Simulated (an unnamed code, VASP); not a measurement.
B5As2: VASP beside the unnamed code

File INCAR:

```
SYSTEM = B5As2
  PREC = Accurate
  ENCUT = 500
  EDIFF = 1E-7
  ISMEAR = 0
  SIGMA = 0.2
  LREAL = .False.
  LASPH = .True.
  NELM = 120
  ALGO = Normal
  ISIF = 3
  LWAVE = .False.
  LCHARG = .False.
  GGA = PE
  IBRION = 2
  NSW = 36
  EDIFFG = -0.08
  GGA_COMPAT = .False.
  NELMIN = 4
```

The input KPOINTS:

```
Automatic mesh
0
Gamma
  4 4 4
  0 0 0
```

Contents of POSCAR:

```
B5As2
1.0
    4.8467589800      0.0000000000      0.0000000000
   -2.4233794900      4.1974164100      0.0000000000
    0.0000000000      0.0000000000      4.1641337100
B As
5 2
Direct
    0.5000000000      0.0000000000      0.0000000000
    0.0000000000      0.5000000000      0.0000000000
    0.5000000000      0.5000000000      0.0000000000
    0.0000000000      0.0000000000      0.0000000000
    0.0000000000      0.0000000000      0.5000000000
    0.3333333300      0.6666666700      0.0000000000
    0.6666666700      0.3333333300      0.0000000000
```

Input for the unnamed code:

```yaml
crystal:
  lattice:
    - [4.84675898, 0.0, 0.0]
    - [-2.42337949, 4.19741641, 0.0]
    - [0.0, 0.0, 4.16413371]
  atoms:
    - { symbol: B, position: [0.5, 0.0, 0.0] }
    - { symbol: B, position: [0.0, 0.5, 0.0] }
    - { symbol: B, position: [0.5, 0.5, 0.0] }
    - { symbol: B, position: [0.0, 0.0, 0.0] }
    - { symbol: B, position: [0.0, 0.0, 0.5] }
    - { symbol: As, position: [0.33333333, 0.66666667, 0.0] }
    - { symbol: As, position: [0.66666667, 0.33333333, 0.0] }
basis:
  ecutwfc: 420
kpoints:
  mp_grid: { grid: [4, 4, 4] }
hamiltonian:
  xc: pbe
scf:
  occupations: { method: gaussian, width: 0.2 }
  lower_state_search: "off"
output:
  forces: true
  stress: true
  eigenvalues: true
relax:
  adjacent_minimum: "off"
  f_tol: 0.08
  max_steps: 16
  cell: { stress_tol: 0.8 }
```

Alike in both runs: task relaxation of cell and atoms; functional PBE; k mesh 4 × 4 × 4; occupations gaussian, width 0.2 eV; no spin polarisation.

```csv
,VASP,unnamed code
version,VASP 6.6.1,unnamed code
potentials or method,"VASP PAW PBE potentials, release 64 (B, As), cutoff 500 eV","scalar-relativistic, plane waves, PAW"
valence electrons in the cell,25,45
```

VASP gave:

```
gap on the k mesh at the Fermi level, each at its own relaxed structure (eV) : none
relaxed volume (Å³/atom)                                                     : 16.73
relaxed length of the cell vector where the two differ most in proportion (Å)              : 3.182
```

Which values does the unnamed code return?

gap on the k mesh at the Fermi level, each at its own relaxed structure (eV): none; relaxed volume (Å³/atom): 16.77; relaxed length of the cell vector where the two differ most in proportion (Å): 3.191.

A gap of «none» marks a metal or a gap that the smearing closes. VASP's potentials hold 25 valence electrons a cell and the unnamed code's 45, so a difference there can come from the potentials and not from the codes.

The k mesh is coarse, so the values compare programs but aren't converged. Noted on VASP's run: the volume moved by over 15 %.

Run times:

|  | VASP | unnamed code |
| --- | --- | --- |
| wall time | not given | 35 s |
| run on | 1 core | 1 thread |
| processor | Intel Xeon 8259CL | Arm Neoverse V2 |
| launch command | `mpirun -np 1 vasp_std > vasp.out` | `dft run input.yaml --threads 1 --pin off --max-ram 2560MiB --backend cpu --events-out ev --progress --plain --runs-dir out` |

Each time is that of a single run on a shared host, so it is rough. The unnamed code's time covers its whole relaxation, of 14 steps. The unnamed code was a development build. These times show the scale of the cost.
